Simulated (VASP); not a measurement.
Set up this calculation in VASP 6.6.1, as the native input.

| Item | Value |
| --- | --- |
| Task | single point |
| Functional | r2SCAN |
| Potentials or basis | VASP PAW PBE potentials, release 64 (As) |
| Cutoff | 520 eV |
| k mesh | 12 × 12 × 1 |
| Occupations | gaussian, width 0.01 eV |
| Spin | no spin polarisation |
| Dipole correction | yes |
| Further INCAR settings | ALGO = Normal; EDIFF = 1e-07; NBANDS = 12 |

As, a slab with vacuum:

```
As
1.0
     3.50341    0.00000    0.00000
    -1.75171    3.03404    0.00000
     0.00000    0.00000   26.41564
As
2
Direct
  0.33333 0.66667 0.32028
  0.66667 0.33333 0.37279
```

This cell differs from its parent crystal: strain -2.0%.

The input as run:

POSCAR

```
As
1.0
    3.5034105985      0.0000000000      0.0000000000
   -1.7517052992      3.0340425782      0.0000000000
    0.0000000000      0.0000000000     26.4156438000
As
2
Direct
    0.3333333333      0.6666666667      0.3202762771
    0.6666666667      0.3333333333      0.3727911355
```

INCAR.step1

```
ALGO = Normal
DIPOL = 0.5 0.5 0.347
EDIFF = 1E-4
ENCUT = 520
GGA = PE
IDIPOL = 3
ISMEAR = 0
LASPH = T
LCHARG = F
LDIPOL = T
LREAL = F
LWAVE = T
NBANDS = 12
NELM = 60
PREC = Accurate
SIGMA = 0.01
```

INCAR.step2

```
ALGO = Normal
DIPOL = 0.5 0.5 0.347
EDIFF = 1E-7
ENCUT = 520
IDIPOL = 3
ISIF = 2
ISMEAR = 0
ISTART = 1
LASPH = T
LCHARG = T
LDIPOL = T
LELF = T
LMIXTAU = T
LREAL = F
LVACPOTAV = T
LVHAR = T
LWAVE = F
METAGGA = R2SCAN
NBANDS = 12
NELM = 60
PREC = Accurate
SIGMA = 0.01
```

KPOINTS

```
k-points
0
Gamma
  12 12 1
```

Potentials or basis: VASP PAW PBE potentials, release 64 (As).

Command:

```sh
$ cat potpaw_PBE.64/As/POTCAR > POTCAR
$ cp INCAR.step1 INCAR
$ mpirun -np 1 vasp_std > vasp.out
$ cp INCAR.step2 INCAR
$ mpirun -np 1 vasp_std > vasp.out
```

Results of the run:

```yaml
Largest_force: 0.071 eV/Å
Band_gap_on_the_k_mesh: 1.78 eV, indirect (least direct gap 2.62 eV)
```

Caveat: the cell differs from its parent crystal (strain -2.0%); the PAW data sets were made with another functional, which shifts forces and pressure a little.

Run time: 4.3 min on 1 thread of Intel(R) Xeon(R) Platinum 8559C (Emerald Rapids), with other jobs on the host, peak memory 0.42 GiB.
